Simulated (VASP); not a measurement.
# Co (P6_3/mmc) in VASP: single point with PBE

Aim: the single point of Co with PBE.

Everything below comes from runs of VASP 6.6.1. Logs are shortened: lines on timing, memory, paths and dates and some standing lists are left out, and cuts for length are marked.

**1. The cell of the first run**

Symmetry: P6_3/mmc, No. 194, hexagonal system. Conventional cell: a = 2.509 Å, b = 2.509 Å, c = 4.072 Å, α = 90.00°, β = 90.00°, γ = 120.00°. Co (site symmetry -6m2) has 12 Co at 2.50 to 2.51 Å within 3.3 Å.

**2. Single point, PBE, non-collinear spin, typed start**

INCAR reads:

```
SYSTEM = Co
  ALGO = Normal
  EDIFF = 1E-6
  ENCUT = 600
  GGA = PE
  GGA_COMPAT = .FALSE.
  ISIF = 2
  ISMEAR = 0
  LASPH = .TRUE.
  LCHARG = .FALSE.
  LMAXMIX = 4
  LNONCOLLINEAR = .TRUE.
  LORBIT = 11
  LREAL = .FALSE.
  LWAVE = .FALSE.
  MAGMOM = 0 0 1.8 0 0 1.8
  NBANDS = 30
  NELM = 200
  PREC = Accurate
  SIGMA = 0.1
```

KPOINTS reads:

```
k-points
0
G
  4 4 2
  0 0 0
```

POSCAR reads:

```
Co
1.0
    2.5086894153      0.0000000000      0.0000000000
   -1.2543447076      2.1725887635      0.0000000000
    0.0000000000      0.0000000000      4.0717420146
Co
2
Direct
    0.3333333330      0.6666666670      0.2500000000
    0.6666666670      0.3333333330      0.7500000000
```

Potentials or basis: VASP PAW PBE potentials, release 64 (Co).

Launch:

```console
$ cat potpaw_PBE.64/Co/POTCAR > POTCAR
$ mpirun -np 1 vasp_ncl > vasp.out
```

OUTCAR:

```text
SYSTEM = Co
   EDIFF = 1E-6
   ENCUT = 600
   GGA = PE
   ISIF = 2
   ISMEAR = 0
   LASPH = .TRUE.
   LNONCOLLINEAR = .TRUE.
   LORBIT = 11
   LREAL = .FALSE.
   NELM = 200
   PREC = Accurate

 ion  position               nearest neighbor table
   1  0.333  0.667  0.250-   2 2.50   2 2.50   2 2.50   2 2.50   2 2.50   2 2.50
   2  0.667  0.333  0.750-   1 2.50   1 2.50   1 2.50   1 2.50   1 2.50   1 2.50

  LATTYP: Found a hexagonal cell.
 ALAT       =     2.5086894153
 C/A-ratio  =     1.6230554447

  Lattice vectors:

 A1 = (   2.5086894153,   0.0000000000,   0.0000000000)
 A2 = (  -1.2543447076,   2.1725887635,   0.0000000000)
 A3 = (   0.0000000000,   0.0000000000,   4.0717420146)

Analysis of symmetry for initial positions (statically):
=====================================================================
 Subroutine PRICEL returns:
 Original cell was already a primitive cell.

 Routine SETGRP: Setting up the symmetry group for a
 hexagonal supercell.

 Subroutine GETGRP returns: Found 24 space group operations
 (whereof 12 operations were pure point group operations)
 out of a pool of 24 trial point group operations.

The static configuration has the point symmetry D_3d.
 The point group associated with its full space group is D_6h.

Analysis of symmetry for dynamics (positions and initial velocities):
=====================================================================
 Subroutine PRICEL returns:
 Original cell was already a primitive cell.

 Routine SETGRP: Setting up the symmetry group for a
 hexagonal supercell.

 Subroutine GETGRP returns: Found 24 space group operations
 (whereof 12 operations were pure point group operations)
 out of a pool of 24 trial point group operations.

The dynamic configuration has the point symmetry D_3d.
 The point group associated with its full space group is D_6h.

Analysis of structural, dynamic, and magnetic symmetry:
=====================================================================
 Subroutine PRICEL returns:
 Original cell was already a primitive cell.

 Routine SETGRP: Setting up the symmetry group for a
 hexagonal supercell.

 Subroutine GETGRP returns: Found 12 space group operations
 (whereof  6 operations were pure point group operations)
 out of a pool of 24 trial point group operations.

The overall configuration has the point symmetry S_6 .
 The point group associated with its full space group is C_6h.

 Subroutine INISYM returns: Found 12 space group operations
 (whereof  6 operations are pure point group operations),
 and found     1 'primitive' translations

----------------------------------------------------------------------------------------

                                     Primitive cell

  volume of cell :      22.1924

  direct lattice vectors                    reciprocal lattice vectors
     2.508689415  0.000000000  0.000000000     0.398614509  0.230140194  0.000000000
    -1.254344708  2.172588763  0.000000000     0.000000000  0.460280388  0.000000000
     0.000000000  0.000000000  4.071742015     0.000000000  0.000000000  0.245595128

  length of vectors
     2.508689415  2.508689415  4.071742015     0.460280388  0.460280388  0.245595128

  position of ions in fractional coordinates (direct lattice)
     0.333333333  0.666666667  0.250000000
     0.666666667  0.333333333  0.750000000

  ion indices of the primitive-cell ions
   primitive index   ion index
                 1           1
                 2           2

----------------------------------------------------------------------------------------

 KPOINTS: k-points

Automatic generation of k-mesh.
 Grid dimensions read from file:
 generate k-points for:    4    4    2

 Generating k-lattice:

  Cartesian coordinates                     Fractional coordinates (reciprocal lattice)
     0.099653627  0.057535049  0.000000000     0.250000000  0.000000000  0.000000000
     0.000000000  0.115070097  0.000000000     0.000000000  0.250000000  0.000000000
     0.000000000  0.000000000  0.122797564     0.000000000  0.000000000  0.500000000

  Length of vectors
     0.115070097  0.115070097  0.122797564

  Shift w.r.t. Gamma in fractional coordinates (k-lattice)
     0.000000000  0.000000000  0.000000000

 Subroutine IBZKPT returns following result:
 ===========================================

 Found      8 irreducible k-points:

 Following reciprocal coordinates:
            Coordinates               Weight
  0.000000  0.000000  0.000000      1.000000
  0.250000  0.000000  0.000000      6.000000
  0.500000  0.000000  0.000000      3.000000
  0.250000  0.250000  0.000000      6.000000
  0.000000  0.000000  0.500000      1.000000
  0.250000  0.000000  0.500000      6.000000
  0.500000  0.000000  0.500000      3.000000
  0.250000  0.250000  0.500000      6.000000
   k-points           NKPTS =      8   k-points in BZ     NKDIM =      8   number of bands    NBANDS=     30
   number of dos      NEDOS =    301   number of ions     NIONS =      2
   total plane-waves  NPLWV =  14400
   dimension x,y,z NGX =    20 NGY =   20 NGZ =   36
   dimension x,y,z NGXF=    40 NGYF=   40 NGZF=   72
   ions per type =               2
   NGX,Y,Z   is equivalent  to a cutoff of  13.25, 13.25, 14.70 a.u.
   NGXF,Y,Z  is equivalent  to a cutoff of  26.51, 26.51, 29.40 a.u.
 SYSTEM =  Co
   PREC   = accura    normal or accurate (medium, high low for compatibility)
   ISTART =      0    job   : 0-new  1-cont  2-samecut
   ICHARG =      2    charge: 1-file 2-atom 10-const
   ISPIN  =      1    spin polarized calculation?
   LNONCOLLINEAR =      T non collinear calculations
   LSORBIT =      F    spin-orbit coupling
   LASPH  =      T    aspherical Exc in radial PAW
   ENCUT  =  600.0 eV  44.10 Ry    6.64 a.u.   5.01  5.01  8.13*2*pi/ulx,y,z
   NELM   =    200;   NELMIN=  2; NELMDL= -5     # of ELM steps
   EDIFF  = 0.1E-05   stopping-criterion for ELM
   LREAL  =      F    real-space projection
   EDIFFG = 0.1E-04   stopping-criterion for IOM
   NSW    =      0    number of steps for IOM
   IBRION =     -1    ionic relax: 0-MD 1-quasi-New 2-CG
   NFREE  =      0    steps in history (QN), initial steepest desc. (CG)
   ISIF   =      2    stress and relaxation
   ISYM   =      2    0-nonsym 1-usesym 2-fastsym
   POTIM  = 0.5000    time-step for ionic-motion
   TEBEG  =    0.0;   TEEND  =   0.0 temperature during run
   PSTRESS=    0.0 pullay stress
   NELECT =      18.0000    total number of electrons
   NUPDOWN=      -1.0000    fix difference up-down
   EMIN   =  10.00;   EMAX   =-10.00  energy-range for DOS
   EFERMI =   0.00;   METHOD = LEGACY
   ISMEAR =     0;   SIGMA  =   0.10  broadening in eV -4-tet -1-fermi 0-gaus
   EFERMI_NEDOS =   21; number of points for ismear=-14 and -15
   IALGO  =     38    algorithm
   IMIX   =      4    mixing-type and parameters
     AMIX     =   0.40;   BMIX     =  1.00
     AMIX_MAG =   1.60;   BMIX_MAG =  1.00
  volume/ion in A,a.u.               =      11.10        74.88
  Fermi-wavevector in a.u.,A,eV,Ry     =   1.526737  2.885114 31.714154  2.330925
  Thomas-Fermi vector in A             =   2.634729
   LORBIT       =     11    0 simple, 1 ext, 2 COOP (PROOUT), +10 PAW based schemes
   GGA     = PE    functional components
   LHFCALC =     F    Hartree Fock is set to
   AEXX    =    0.0000 exact exchange contribution
   IVDW    =     0    specifies the selected vdW correction
   LEPSILON=     F    determine dielectric tensor
   LRPA    =     F    only Hartree local field effects (RPA)
 Gauss-broadening in eV      SIGMA  =   0.10
  energy-cutoff  :      600.00
  volume of cell :       22.19
 maximum number of plane-waves:      1506
 NGX is ok and might be reduce to    20

 number of electron      17.9999999 magnetization       0.0000000      0.0000000      3.3740418

 number of electron      17.9999999 magnetization      -0.0000000      0.0000000      3.3740546

 number of electron      17.9999999 magnetization      -0.0000000     -0.0000000      3.3740575

 Free energy of the ion-electron system (eV)
  ---------------------------------------------------
  ext. energy  EPLUGINS =         0.00000000
  ---------------------------------------------------
  free energy    TOTEN  =       -14.03753560 eV

  energy without entropy =      -14.02766470  energy(sigma->0) =      -14.03260015

 E-fermi :   9.9653     XC(G=0): -13.2640

 val. band max:        9.8794842864   @ k =   0.0000   0.0000   0.0000
 cond. band min:       9.9786529186   @ k =   0.5000   0.0000   0.5000
 fundamental gap:      0.0991686322
 Fermi energy:         9.9653094561

 k-point     1 :       0.0000    0.0000    0.0000
  band No.  band energies     occupation
      1       1.1338      1.00000
      2       1.1924      1.00000
      3       4.8951      1.00000
      4       5.9448      1.00000
      5       7.3367      1.00000
      6       7.4100      1.00000
[... 22 lines left out ...]
     29      34.1448      0.00000
     30      34.1448      0.00000

 k-point     2 :       0.2500    0.0000    0.0000
  band No.  band energies     occupation
      1       3.1192      1.00000
      2       3.2245      1.00000
      3       5.6832      1.00000
      4       6.5476      1.00000
      5       6.7545      1.00000
      6       6.9480      1.00000
[... 22 lines left out ...]
     29      27.6525      0.00000
     30      27.9631      0.00000

 k-point     3 :       0.5000    0.0000    0.0000
  band No.  band energies     occupation
      1       5.3022      1.00000
      2       5.3024      1.00000
      3       5.6389      1.00000
      4       6.2289      1.00000
      5       6.5598      1.00000
      6       6.8774      1.00000
[... 22 lines left out ...]
     29      22.4579      0.00000
     30      23.0573      0.00000

 k-point     4 :       0.2500    0.2500    0.0000
  band No.  band energies     occupation
      1       5.6261      1.00000
      2       5.8638      1.00000
      3       6.1409      1.00000
      4       6.1937      1.00000
      5       6.2033      1.00000
      6       7.1163      1.00000
[... 22 lines left out ...]
     29      20.1093      0.00000
     30      20.6155      0.00000

 k-point     5 :       0.0000    0.0000    0.5000
  band No.  band energies     occupation
      1       3.3358      1.00000
      2       3.3358      1.00000
      3       3.4615      1.00000
      4       3.4615      1.00000
      5       7.0482      1.00000
      6       7.0482      1.00000
[... 22 lines left out ...]
     29      32.2439      0.00000
     30      32.2439      0.00000

 k-point     6 :       0.2500    0.0000    0.5000
  band No.  band energies     occupation
      1       4.7521      1.00000
      2       4.7521      1.00000
      3       5.0746      1.00000
      4       5.0746      1.00000
      5       6.5627      1.00000
      6       6.5627      1.00000
[... 22 lines left out ...]
     29      26.3661      0.00000
     30      26.3661      0.00000

 k-point     7 :       0.5000    0.0000    0.5000
  band No.  band energies     occupation
      1       5.0984      1.00000
      2       5.0984      1.00000
      3       6.1521      1.00000
      4       6.1521      1.00000
      5       6.2783      1.00000
      6       6.2783      1.00000
[... 22 lines left out ...]
     29      28.0133      0.00000
     30      28.0133      0.00000

 k-point     8 :       0.2500    0.2500    0.5000
  band No.  band energies     occupation
      1       5.6928      1.00000
      2       5.6928      1.00000
      3       6.6762      1.00000
      4       6.6762      1.00000
      5       6.7187      1.00000
      6       6.7187      1.00000
[... 22 lines left out ...]
     29      21.2225      0.00000
     30      21.2225      0.00000

------------------------ aborting loop because EDIFF is reached ----------------------------------------

  FORCE on cell =-STRESS in cart. coord.  units (eV):
  Direction    XX          YY          ZZ          XY          YZ          ZX
  --------------------------------------------------------------------------------------
  -------------------------------------------------------------------------------------
  Total       -0.6755034     -0.6755034     -0.1874035      0.0000001      0.0000000      0.0000000
  in kB      -48.7678290    -48.7678290    -13.5295566      0.0000090      0.0000000      0.0000000
  external PRESSURE =     -37.0217382 kB  Pullay stress =       0.0000000 kB

 VOLUME and BASIS-vectors are now :
 -----------------------------------------------------------------------------
  energy-cutoff  :      600.00
  volume of cell :       22.19
      direct lattice vectors                 reciprocal lattice vectors
     2.508689415  0.000000000  0.000000000     0.398614509  0.230140194  0.000000000
    -1.254344708  2.172588763  0.000000000     0.000000000  0.460280388  0.000000000
     0.000000000  0.000000000  4.071742015     0.000000000  0.000000000  0.245595128

 POSITION                                       TOTAL-FORCE (eV/Angst)
 -----------------------------------------------------------------------------------
     -0.00000      1.44839      1.01794         0.000000      0.000000     -0.000000
      1.25434      0.72420      3.05381        -0.000000      0.000000      0.000000
 -----------------------------------------------------------------------------------
    total drift:                               -0.000000      0.000000     -0.000000

  FREE ENERGIE OF THE ION-ELECTRON SYSTEM (eV)
  ---------------------------------------------------
  free  energy   TOTEN  =       -14.0375356003 eV

  energy  without entropy=      -14.0276647035  energy(sigma->0) =      -14.03260015

 total charge

# of ion       s       p       d       tot
------------------------------------------
    1        0.483   0.487   7.265   8.235
    2        0.483   0.487   7.265   8.235
--------------------------------------------------
tot          0.966   0.974  14.530  16.470

 magnetization (x)

# of ion       s       p       d       tot
------------------------------------------
    1       -0.000   0.000  -0.000  -0.000
    2        0.000   0.000  -0.000  -0.000
--------------------------------------------------
tot         -0.000   0.000  -0.000  -0.000

 magnetization (y)

# of ion       s       p       d       tot
------------------------------------------
    1       -0.000   0.000   0.000   0.000
    2       -0.000   0.000   0.000   0.000
--------------------------------------------------
tot         -0.000   0.000   0.000   0.000

 magnetization (z)

# of ion       s       p       d       tot
------------------------------------------
    1       -0.011  -0.036   1.747   1.701
    2       -0.011  -0.036   1.747   1.701
--------------------------------------------------
tot         -0.022  -0.071   3.495   3.402
```

Wall time 1.8 min (1 thread of Intel Xeon 8481C, shared host); peak memory 0.2 GiB.

Results:

```
Free energy                                           : -14.0375 eV
Pressure                                              : -3.7 GPa
Band gap on the k mesh                                : zero (bands 18 and 19 overlap by 2.14 eV)
Net moment                                            : 3.37 μB per cell
Valence electrons inside the program's atomic spheres : Co 8.23
```

Stress tensor (GPa, compression positive):
```
-4.88  0.00  0.00
 0.00 -4.88  0.00
 0.00  0.00 -1.35
```

Levels at points of the mesh, in eV from the Fermi level:
```tsv
k point	band 16	band 17	band 18	band 19	band 20	band 21
(0.00, 0.00, 0.00)	-0.80	-0.53	-0.53	-0.15	-0.13	-0.09
(0.50, 0.00, 0.00)	-0.58	-0.48	1.20	1.22	1.32	1.36
(0.00, 0.00, 0.50)	-1.11	-0.94	-0.94	-0.94	-0.94	0.75
(0.50, 0.00, 0.50)	0.01	0.34	0.34	1.30	1.30	1.53
```

Moments on the atoms (μB; x, y, z):
```
Co  0.00 0.00 1.70
Co  0.00 0.00 1.70
```

Caveat: the k points lie up to 0.77 Å⁻¹ apart, too coarse for converged energies and pressures of a metal.

The gap in the log of VASP goes by the Fermi energy; the results here count the filled bands.